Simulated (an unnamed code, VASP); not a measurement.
Bi2Se3 in VASP and in the unnamed code

File INCAR:

```
ALGO = Normal
EDIFF = 1E-8
ENCUT = 520
GGA = PE
ISIF = 2
ISMEAR = -1
LASPH = T
LCHARG = F
LEFG = T
LREAL = F
LWAVE = F
NBANDS = 32
NELM = 60
PREC = Accurate
SIGMA = 0.03
```

KPOINTS

```
k-points
0
Gamma
  6 6 6
```

POSCAR

```
Bi2Se3
1.0
    2.0852182350      1.2039013093      9.6085459482
   -2.0852182350      1.2039013093      9.6085459482
    0.0000000000     -2.4078026186      9.6085459482
Bi Se
2 3
Direct
    0.4008000000      0.4008000000      0.4008000000
    0.5992000000      0.5992000000      0.5992000000
    0.0000000000      0.0000000000      0.0000000000
    0.2117000000      0.2117000000      0.2117000000
    0.7883000000      0.7883000000      0.7883000000
```

Input for the unnamed code:

```yaml
crystal:
  lattice:
    - [2.085218235, 1.2039013093, 9.6085459482]
    - [-2.085218235, 1.2039013093, 9.6085459482]
    - [0.0, -2.4078026186, 9.6085459482]
  atoms:
    - { symbol: Bi, position: [0.4008, 0.4008, 0.4008] }
    - { symbol: Bi, position: [0.5992, 0.5992, 0.5992] }
    - { symbol: Se, position: [0.0, 0.0, 0.0] }
    - { symbol: Se, position: [0.2117, 0.2117, 0.2117] }
    - { symbol: Se, position: [0.7883, 0.7883, 0.7883] }
kpoints:
  mp_grid: { grid: [6, 6, 6] }
scf:
  occupations: { method: fermi_dirac, width: 0.03 }
hamiltonian:
  xc: pbe
  pseudopotentials: { kind: paw }
output:
  forces: true
  stress: true
  eigenvalues: true
  efg: { contact_densities: true }
```

Change from the starting cell: volume scaled by 1.02, PAW files.

Alike in both runs: task electric field gradients; functional PBE; k mesh 6 × 6 × 6; occupations fermi-dirac, width 0.03 eV; no spin polarisation.

```csv
,VASP,unnamed code
version,VASP 6.6.1,unnamed code
potentials or method,"VASP PAW PBE potentials, release 64 (Bi_d, Se)","PAW with the unnamed code's default frozen-core files, scalar-relativistic"
plane-wave cutoff (eV),520,420
valence electrons in the cell,48,78
```

VASP gave:

```
pressure (GPa)                                       : 1.3
rms of the force components (eV/Å)                   : 0.049
size of Vzz on the site where it differs most (V/Å²) : 5.5
```

Question: Which values does the unnamed code return?

Answer: Pressure (GPa): 1.2; rms of the force components (eV/Å): 0.045; size of Vzz on the site where it differs most (V/Å²): 2.7.

Atom by atom the forces differ by 0.005 eV/Å (rms over components). With one functional, cell and mesh, what is left measures potentials, basis and numerics. VASP's potentials hold 48 valence electrons a cell and the unnamed code's 78, so a difference there can come from the potentials and not from the codes.

Neither program's run includes spin-orbit coupling.

Time and hardware:

|  | VASP | unnamed code |
| --- | --- | --- |
| wall time | not given | 8.3 s |
| run on | 1 core | 2 threads |
| processor | Intel Xeon Platinum 8259CL (Skylake/Cascade Lake) | Intel Xeon Platinum 8375C (Ice Lake) |
| launch command | `mpirun -np 1 vasp_std > vasp.out` | `dft run input.yaml --threads 2 --pin off --max-ram 6144MiB --backend cpu --events-out ev --progress --plain --runs-dir out` |

Each run was timed once on a host shared with other jobs, which can slow it. A time includes anything else that the run computed. The unnamed code was a development build.
